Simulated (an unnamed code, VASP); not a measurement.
Zr27ZnH10C4O54: VASP beside the unnamed code

```
Zr O C H Zn
1.0
    10.79752    0.00000    0.00000
     5.39876    9.35093    0.00000
     0.00000    0.00000   22.84678
Zr O C H Zn
27 54 4 10 1
Direct
  0.11111 0.11111 0.14158
  0.44444 0.11111 0.14158
  0.77778 0.11111 0.14158
  0.11111 0.44444 0.14158
  0.44444 0.44444 0.14158
  0.77778 0.44444 0.14158
  0.11111 0.77778 0.14158
  0.44444 0.77778 0.14158
  0.77778 0.77778 0.14158
  0.88647 0.22346 0.26763
  0.22295 0.22170 0.26784
  0.55784 0.22684 0.26937
  0.88804 0.55494 0.26832
  0.22220 0.55553 0.26703
  0.55835 0.54817 0.26948
  0.88810 0.89054 0.26847
  0.22296 0.88900 0.26776
  0.55165 0.89083 0.26858
  0.00134 0.99620 0.39583
  0.33227 0.00099 0.39535
  0.66758 0.99748 0.39735
  0.99999 0.33737 0.39580
  0.33160 0.33363 0.39490
  0.68561 0.32277 0.41244
  0.00342 0.66495 0.39210
  0.33348 0.66800 0.39420
  0.66738 0.66730 0.39710
  0.11737 0.10739 0.42934
  0.44682 0.10817 0.42833
  0.78944 0.08779 0.43097
  0.10981 0.45018 0.43290
  0.37416 0.48184 0.44883
  0.78883 0.45714 0.43156
  0.11080 0.77345 0.43287
  0.44705 0.77774 0.42851
  0.77243 0.78084 0.43023
  0.88889 0.22222 0.17374
  0.22222 0.22222 0.17374
  0.55556 0.22222 0.17374
  0.88889 0.55556 0.17374
  0.22222 0.55556 0.17374
  0.55556 0.55556 0.17374
  0.88889 0.88889 0.17374
  0.22222 0.88889 0.17374
  0.55556 0.88889 0.17374
  0.99744 0.00635 0.30233
  0.32756 0.00337 0.30310
  0.66257 0.01503 0.30531
  0.99754 0.33000 0.30221
  0.33890 0.32784 0.30032
  0.67105 0.33083 0.29170
  0.00136 0.66580 0.29682
  0.33907 0.66618 0.29992
  0.66293 0.65612 0.30485
  0.11292 0.11022 0.23490
  0.44474 0.10696 0.23595
  0.78111 0.10509 0.23432
  0.11153 0.44134 0.23644
  0.44031 0.44632 0.23506
  0.78111 0.44692 0.23434
  0.11131 0.78074 0.23657
  0.44454 0.78208 0.23604
  0.77098 0.78148 0.23899
  0.88344 0.22555 0.36933
  0.22054 0.22936 0.36414
  0.54946 0.25270 0.37215
  0.89506 0.55806 0.36122
  0.22125 0.55597 0.35900
  0.55116 0.53181 0.37128
  0.89570 0.87984 0.36122
  0.22127 0.88338 0.36368
  0.55740 0.88772 0.36098
  0.00000 0.00000 0.10942
  0.33333 0.00000 0.10942
  0.66667 0.00000 0.10942
  0.00000 0.33333 0.10942
  0.33333 0.33333 0.10942
  0.66667 0.33333 0.10942
  0.00000 0.66667 0.10942
  0.33333 0.66667 0.10942
  0.66667 0.66667 0.10942
  0.67101 0.33241 0.51071
  0.61540 0.24619 0.54308
  0.13357 0.63060 0.58066
  0.04607 0.79452 0.58200
  0.77979 0.30146 0.52602
  0.60496 0.44790 0.52052
  0.60228 0.26818 0.59050
  0.68919 0.13081 0.53784
  0.51067 0.26772 0.52644
  0.20623 0.58892 0.61844
  0.06336 0.58412 0.58317
  0.11451 0.84290 0.57981
  0.97132 0.83757 0.54503
  0.98277 0.83310 0.62251
  0.24691 0.55614 0.51082
```

Alike in both runs: task single point; functional PBE; dispersion D4; k mesh 1 × 1 × 1; occupations gaussian, width 0.03 eV; no spin polarisation.

```csv
,VASP,unnamed code
version,VASP 6.6.1,unnamed code
potentials or method,"VASP PAW PBE potentials, release 64 (Zr_sv, O, C, H, Zn)","scalar-relativistic, plane waves, PAW"
plane-wave cutoff (eV),520,420
valence electrons in the cell,686,686
```

```tsv
	VASP	unnamed code	unnamed code less VASP
rms of the force components (eV/Å)	0.149	0.150	+0.0012
```

The k mesh is coarse, so the values compare programs but aren't converged.

How long it took:

- unnamed code: 2.9 s of wall time on 1 NVIDIA H100 GPU, with 4 threads of an AMD EPYC 7R13 (Zen 3).

Each time is that of a single run on a shared host, so it is rough. A run may also have computed things that aren't shown. The unnamed code was a development build.
